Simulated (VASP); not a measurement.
# SiO2 (P3_221) in VASP: single point with PBE

Aim: the single point of SiO2 with PBE.

Everything below comes from runs of VASP 6.6.1. Logs are shortened: lines on timing, memory, paths and dates and some standing lists are left out, and cuts for length are marked.

## (1) The cell of the first run

The structure is trigonal, space group P3_221 (No. 154). Conventional cell: a = 5.021 Å, b = 5.021 Å, c = 5.509 Å, α = 90.00°, β = 90.00°, γ = 120.00°. Si (site symmetry 2) has 4 O at 1.63 Å within 2.2 Å. Within 2.2 Å of Si (site symmetry 2) lie 4 O at 1.63 Å. Si (site symmetry 2) has 4 O at 1.63 Å within 2.2 Å. O (site symmetry 1) has 2 Si at 1.63 Å within 2.2 Å. O (site symmetry 1) has 2 Si at 1.63 Å within 2.2 Å. Within 2.2 Å of O (site symmetry 1) lie 2 Si at 1.63 Å. O (site symmetry 1) has 2 Si at 1.63 Å within 2.2 Å. O (site symmetry 1) has 2 Si at 1.63 Å within 2.2 Å.

## (2) Single point, PBE

The input, INCAR:

```
PREC = Accurate
ENCUT = 600
EDIFF = 1E-6
ISMEAR = 0
SIGMA = 0.01
LREAL = Auto
LASPH = T
NELM = 120
ALGO = Normal
ISIF = 2
LWAVE = F
LCHARG = F
GGA = PE
NBANDS = 120
GGA_COMPAT = F
```

The input, KPOINTS:

```
regular mesh
0
Gamma
  1 1 1
```

The input, POSCAR:

```
SiO2
1.0
   -2.5104095144      4.3481568267      5.5092742089
    5.0208190287      0.0000000000      5.5092742089
    5.0208190287      8.6963136534      0.0000000000
Si O
12 24
Direct
    0.4049039989      0.9284293344      0.0357853328
    0.9049039989      0.4284293344      0.2857853328
    0.0000000000      0.0000000000      0.2617626678
    0.5000000000      0.5000000000      0.0117626678
    0.0950960011      0.5715706656      0.4524519994
    0.5950960011      0.0715706656      0.2024519994
    0.4049039989      0.9284293344      0.5357853328
    0.9049039989      0.4284293344      0.7857853328
    0.0000000000      0.0000000000      0.7617626678
    0.5000000000      0.5000000000      0.5117626678
    0.0950960011      0.5715706656      0.9524519994
    0.5950960011      0.0715706656      0.7024519994
    0.0622038011      0.4766466984      0.3409666961
    0.5622038011      0.9766466984      0.0909666961
    0.0640233197      0.8081605130      0.3886982948
    0.5640233197      0.3081605130      0.1386982948
    0.1820486283      0.0234685378      0.1161971344
    0.6820486283      0.5234685378      0.3661971344
    0.3179513717      0.4765314622      0.4689557175
    0.8179513717      0.9765314622      0.2189557175
    0.4359766803      0.6918394870      0.0747902112
    0.9359766803      0.1918394870      0.3247902112
    0.4377961989      0.0233533016      0.3603919458
    0.9377961989      0.5233533016      0.1103919458
    0.0622038011      0.4766466984      0.8409666961
    0.5622038011      0.9766466984      0.5909666961
    0.0640233197      0.8081605130      0.8886982948
    0.5640233197      0.3081605130      0.6386982948
    0.1820486283      0.0234685378      0.6161971344
    0.6820486283      0.5234685378      0.8661971344
    0.3179513717      0.4765314622      0.9689557175
    0.8179513717      0.9765314622      0.7189557175
    0.4359766803      0.6918394870      0.5747902112
    0.9359766803      0.1918394870      0.8247902112
    0.4377961989      0.0233533016      0.8603919458
    0.9377961989      0.5233533016      0.6103919458
```

Potentials or basis: VASP PAW PBE potentials, release 64 (Si, O).

Run with:

```console
$ cat potpaw_PBE.64/Si/POTCAR potpaw_PBE.64/O/POTCAR > POTCAR
$ mpirun -np 1 vasp_gam > vasp.out
```

OUTCAR:

```text
PREC = Accurate
   ENCUT = 600
   EDIFF = 1E-6
   ISMEAR = 0
   LREAL = Auto
   LASPH = T
   NELM = 120
   ISIF = 2
   GGA = PE

 ion  position               nearest neighbor table
   1  0.405  0.928  0.036-  17 1.63  35 1.63  21 1.63  14 1.63   4 3.12   6 3.12   3 3.12  12 3.12

   2  0.905  0.428  0.286-  18 1.63  24 1.63  22 1.63  13 1.63   3 3.12   5 3.12  10 3.12  11 3.12

   3  0.000  0.000  0.262-  15 1.63  22 1.63  20 1.63  17 1.63   5 3.12   2 3.12   1 3.12   6 3.12

   4  0.500  0.500  0.012-  16 1.63  21 1.63  31 1.63  30 1.63   6 3.12   1 3.12   8 3.12  11 3.12

   5  0.095  0.572  0.452-  13 1.63  19 1.63  15 1.63  36 1.63   3 3.12   2 3.12  10 3.12   8 3.12

   6  0.595  0.072  0.202-  14 1.63  20 1.63  16 1.63  23 1.63   4 3.12   1 3.12   3 3.12   7 3.12

   7  0.405  0.928  0.536-  29 1.63  23 1.63  33 1.63  26 1.63  10 3.12  12 3.12   9 3.12   6 3.12

   8  0.905  0.428  0.786-  30 1.63  36 1.63  34 1.63  25 1.63   9 3.12  11 3.12   4 3.12   5 3.12

   9  0.000  0.000  0.762-  27 1.63  34 1.63  32 1.63  29 1.63  11 3.12   8 3.12   7 3.12  12 3.12

  10  0.500  0.500  0.512-  28 1.63  33 1.63  19 1.63  18 1.63  12 3.12   7 3.12   2 3.12   5 3.12

  11  0.095  0.572  0.952-  25 1.63  31 1.63  27 1.63  24 1.63   9 3.12   8 3.12   4 3.12   2 3.12

  12  0.595  0.072  0.702-  26 1.63  32 1.63  28 1.63  35 1.63  10 3.12   7 3.12   9 3.12   1 3.12

  13  0.062  0.477  0.341-   5 1.63   2 1.63
  14  0.562  0.977  0.091-   6 1.63   1 1.63
  15  0.064  0.808  0.389-   3 1.63   5 1.63
  16  0.564  0.308  0.139-   4 1.63   6 1.63
  17  0.182  0.023  0.116-   1 1.63   3 1.63
  18  0.682  0.523  0.366-   2 1.63  10 1.63
[... 16 lines left out ...]
  35  0.438  0.023  0.860-   1 1.63  12 1.63
  36  0.938  0.523  0.610-   8 1.63   5 1.63

  LATTYP: Found a base centered monoclinic cell.
 ALAT       =    12.1085520585
 B/A-ratio  =     0.7181959999
 C/A-ratio  =     0.8293013078
 COS(beta)  =    -0.4146506539

  Lattice vectors:

 A1 = (   2.5104095144,  -4.3481568267,  -5.5092742089)
 A2 = (  -5.0208190287,   0.0000000000,  -5.5092742089)
 A3 = (   5.0208190287,   8.6963136534,   0.0000000000)

Analysis of symmetry for initial positions (statically):
=====================================================================
 Subroutine PRICEL returns following result:

  LATTYP: Found a hexagonal cell.
 ALAT       =     5.0208190287
 C/A-ratio  =     1.0972859562

  Lattice vectors:

 A1 = (   2.5104095143,   4.3481568267,   0.0000000000)
 A2 = (  -5.0208190287,   0.0000000000,   0.0000000000)
 A3 = (  -0.0000000000,   0.0000000000,   5.5092742089)

   4 primitive cells build up your supercell.

 Routine SETGRP: Setting up the symmetry group for a
 base centered monoclinic supercell.

 Subroutine GETGRP returns: Found  1 space group operations
 (whereof  1 operations were pure point group operations)
 out of a pool of  4 trial point group operations.

The static configuration has the point symmetry C_1 .

Analysis of symmetry for dynamics (positions and initial velocities):
=====================================================================
 Subroutine PRICEL returns following result:

  LATTYP: Found a hexagonal cell.
 ALAT       =     5.0208190287
 C/A-ratio  =     1.0972859562

  Lattice vectors:

 A1 = (   2.5104095143,   4.3481568267,   0.0000000000)
 A2 = (  -5.0208190287,   0.0000000000,   0.0000000000)
 A3 = (  -0.0000000000,   0.0000000000,   5.5092742089)

   4 primitive cells build up your supercell.

 Routine SETGRP: Setting up the symmetry group for a
 base centered monoclinic supercell.

 Subroutine GETGRP returns: Found  1 space group operations
 (whereof  1 operations were pure point group operations)
 out of a pool of  4 trial point group operations.

The dynamic configuration has the point symmetry C_1 .

 Subroutine INISYM returns: Found  1 space group operations
 (whereof  1 operations are pure point group operations),
 and found     4 'primitive' translations

----------------------------------------------------------------------------------------

                                     Primitive cell

  volume of cell :     120.2747

  direct lattice vectors                    reciprocal lattice vectors
     2.510409514  4.348156827  0.000000000     0.000000000  0.229982505  0.000000000
    -5.020819029  0.000000000  0.000000000    -0.199170692  0.114991253 -0.000000000
    -0.000000000  0.000000000  5.509274209     0.000000000  0.000000000  0.181512113

  length of vectors
     5.020819029  5.020819029  5.509274209     0.229982505  0.229982505  0.181512113

  position of ions in fractional coordinates (direct lattice)
     0.476474665  0.476474664  0.333333333
     0.523525336  1.000000000  1.000000000
     1.000000000  0.523525336  0.666666667
     0.744137193  0.585557103  0.538850500
     0.841419909  0.255862807  0.872183833
     0.414442897  0.158580091  0.205517166
     0.255862807  0.841419909  0.794482834
     0.585557103  0.744137193  0.127816167
     0.158580091  0.414442897  0.461149500

  ion indices of the primitive-cell ions
   primitive index   ion index
                 1           1
                 2           4
                 3           6
                 4          14
                 5          27
                 6          17
                 7          20
                 8          21
                 9          35

----------------------------------------------------------------------------------------

 KPOINTS: regular mesh

Automatic generation of k-mesh.
 Grid dimensions read from file:
 generate k-points for:    1    1    1

 Generating k-lattice:

  Cartesian coordinates                     Fractional coordinates (reciprocal lattice)
    -0.099585346  0.057495626  0.090756056     1.000000000  0.000000000  0.000000000
     0.099585346 -0.057495626  0.090756056     0.000000000  1.000000000 -0.000000000
     0.049792673  0.086243439 -0.045378028     0.000000000  0.000000000  1.000000000

  Length of vectors
     0.146491126  0.146491126  0.109436770

  Shift w.r.t. Gamma in fractional coordinates (k-lattice)
     0.000000000  0.000000000  0.000000000

 Subroutine IBZKPT returns following result:
 ===========================================

 Found      1 irreducible k-points:

 Following reciprocal coordinates:
            Coordinates               Weight
  0.000000  0.000000  0.000000      1.000000
   k-points           NKPTS =      1   k-points in BZ     NKDIM =      1   number of bands    NBANDS=    120
   number of dos      NEDOS =    301   number of ions     NIONS =     36
   total plane-waves  NPLWV = 288000
   dimension x,y,z NGX =    60 NGY =   60 NGZ =   80
   dimension x,y,z NGXF=   120 NGYF=  120 NGZF=  160
   ions per type =              12  24
   NGX,Y,Z   is equivalent  to a cutoff of  13.38, 13.38, 13.24 a.u.
   NGXF,Y,Z  is equivalent  to a cutoff of  26.76, 26.76, 26.49 a.u.
 SYSTEM =  unknown system
   PREC   = accura    normal or accurate (medium, high low for compatibility)
   ISTART =      0    job   : 0-new  1-cont  2-samecut
   ICHARG =      2    charge: 1-file 2-atom 10-const
   ISPIN  =      1    spin polarized calculation?
   LNONCOLLINEAR =      F non collinear calculations
   LSORBIT =      F    spin-orbit coupling
   LASPH  =      T    aspherical Exc in radial PAW
   ENCUT  =  600.0 eV  44.10 Ry    6.64 a.u.  14.89 14.89 20.06*2*pi/ulx,y,z
   NELM   =    120;   NELMIN=  2; NELMDL= -5     # of ELM steps
   EDIFF  = 0.1E-05   stopping-criterion for ELM
   LREAL  =      T    real-space projection
   EDIFFG = 0.1E-04   stopping-criterion for IOM
   NSW    =      0    number of steps for IOM
[... 5 lines left out ...]
   TEBEG  =    0.0;   TEEND  =   0.0 temperature during run
   PSTRESS=    0.0 pullay stress
   NELECT =     192.0000    total number of electrons
   NUPDOWN=      -1.0000    fix difference up-down
   EMIN   =  10.00;   EMAX   =-10.00  energy-range for DOS
   EFERMI =   0.00;   METHOD = LEGACY
   ISMEAR =     0;   SIGMA  =   0.01  broadening in eV -4-tet -1-fermi 0-gaus
   EFERMI_NEDOS =   21; number of points for ismear=-14 and -15
   IALGO  =     38    algorithm
   IMIX   =      4    mixing-type and parameters
     AMIX     =   0.40;   BMIX     =  1.00
     AMIX_MAG =   1.60;   BMIX_MAG =  1.00
  volume/ion in A,a.u.               =      13.36        90.18
  Fermi-wavevector in a.u.,A,eV,Ry     =   1.205306  2.277697 19.766023  1.452762
  Thomas-Fermi vector in A             =   2.341006
   LORBIT       =      0    0 simple, 1 ext, 2 COOP (PROOUT), +10 PAW based schemes
   GGA     = PE    functional components
   LHFCALC =     F    Hartree Fock is set to
   AEXX    =    0.0000 exact exchange contribution
   IVDW    =     0    specifies the selected vdW correction
   LEPSILON=     F    determine dielectric tensor
   LRPA    =     F    only Hartree local field effects (RPA)
 non-spin polarized calculation
 Gauss-broadening in eV      SIGMA  =   0.01
  energy-cutoff  :      600.00
  volume of cell :      481.10
 maximum number of plane-waves:      8030
 NGX is ok and might be reduce to    60
   NGX = 29   NGY = 29   NGZ = 41

 number of electron     192.0000000 magnetization

 Free energy of the ion-electron system (eV)
  ---------------------------------------------------
  ext. energy  EPLUGINS =         0.00000000
  ---------------------------------------------------
  free energy    TOTEN  =      -284.49704092 eV

  energy without entropy =     -284.49704092  energy(sigma->0) =     -284.49704092

 E-fermi :   0.5963     XC(G=0):  -8.8955

 val. band max:        0.4904402458   @ k =   0.0000   0.0000   0.0000
 cond. band min:       6.3147439866   @ k =   0.0000   0.0000   0.0000
 fundamental gap:      5.8243037408
 Fermi energy:         0.5962556411

 k-point     1 :       0.0000    0.0000    0.0000
  band No.  band energies     occupation
      1     -18.6062      2.00000
      2     -18.1305      2.00000
      3     -18.1305      2.00000
      4     -18.0996      2.00000
      5     -17.6930      2.00000
      6     -17.6930      2.00000
[... 100 lines left out ...]
    107       9.9544      0.00000
    108       9.9732      0.00000
 [bands above 108 left out]

------------------------ aborting loop because EDIFF is reached ----------------------------------------

  FORCE on cell =-STRESS in cart. coord.  units (eV):
  Direction    XX          YY          ZZ          XY          YZ          ZX
  --------------------------------------------------------------------------------------
  -------------------------------------------------------------------------------------
  Total       -1.3985124     -1.3522075     -0.9302218      0.0703236     -0.0777232     -0.2202058
  in kB       -4.6573915     -4.5031847     -3.0978684      0.2341949     -0.2588374     -0.7333396
  external PRESSURE =      -4.0861482 kB  Pullay stress =       0.0000000 kB

 VOLUME and BASIS-vectors are now :
 -----------------------------------------------------------------------------
  energy-cutoff  :      600.00
  volume of cell :      481.10
      direct lattice vectors                 reciprocal lattice vectors
    -2.510409514  4.348156827  5.509274209    -0.099585346  0.057495626  0.090756056
     5.020819029  0.000000000  5.509274209     0.099585346 -0.057495626  0.090756056
     5.020819029  8.696313653  0.000000000     0.049792673  0.086243439 -0.045378028

 POSITION                                       TOTAL-FORCE (eV/Angst)
 -----------------------------------------------------------------------------------
      3.82467      2.07179      7.34570        -0.004910      0.031772     -0.001050
      1.31426      6.41994      7.34570        -0.004910      0.031772     -0.001050
      1.31426      2.27637      0.00000         0.019539     -0.011899     -0.007773
      1.31426      2.27637      5.50927         0.019539     -0.011899     -0.007773
      4.90270      4.34816      3.67285        -0.045095     -0.020392      0.017678
     -0.11812      4.34816      3.67285        -0.045095     -0.020392      0.017678
[... 28 lines left out ...]
      3.33808      9.38584      2.54060         0.004703      0.043572      0.000561
      3.33808      9.38584      8.04987         0.004703      0.043572      0.000561
 -----------------------------------------------------------------------------------
    total drift:                               -0.000728      0.000349     -0.010161

  FREE ENERGIE OF THE ION-ELECTRON SYSTEM (eV)
  ---------------------------------------------------
  free  energy   TOTEN  =      -284.4970409199 eV

  energy  without entropy=     -284.4970409199  energy(sigma->0) =     -284.49704092
```

It took 4.3 min on 1 thread of Intel Xeon 8259CL, shared host; peak memory 0.54 GiB.

Results:

```yaml
Free_energy: -284.4970 eV
Pressure: -0.4 GPa
Largest_force: 0.111 eV/Å
Band_gap_on_the_k_mesh: 5.82 eV
```

Forces in eV/Å, atoms in the order of the input:
```
Si  -0.005  0.032 -0.001
Si  -0.005  0.032 -0.001
Si   0.020 -0.012 -0.008
Si   0.020 -0.012 -0.008
Si  -0.045 -0.020  0.018
Si  -0.045 -0.020  0.018
Si  -0.005  0.032 -0.001
Si  -0.005  0.032 -0.001
Si   0.020 -0.012 -0.008
Si   0.020 -0.012 -0.008
Si  -0.045 -0.020  0.018
Si  -0.045 -0.020  0.018
O   -0.017 -0.011  0.001
O   -0.017 -0.011  0.001
O   -0.017  0.034  0.017
O   -0.017  0.034  0.017
O   -0.032  0.007 -0.024
O   -0.032  0.007 -0.024
O    0.098  0.037  0.007
O    0.098  0.037  0.007
O   -0.007 -0.110 -0.010
O   -0.007 -0.110 -0.010
O    0.005  0.044  0.001
O    0.005  0.044  0.001
O   -0.017 -0.011  0.001
O   -0.017 -0.011  0.001
O   -0.017  0.034  0.017
O   -0.017  0.034  0.017
O   -0.032  0.007 -0.024
O   -0.032  0.007 -0.024
O    0.098  0.037  0.007
O    0.098  0.037  0.007
O   -0.007 -0.110 -0.010
O   -0.007 -0.110 -0.010
O    0.005  0.044  0.001
O    0.005  0.044  0.001
```

Caveat: the k points lie up to 0.92 Å⁻¹ apart. A k mesh can miss the band edges.
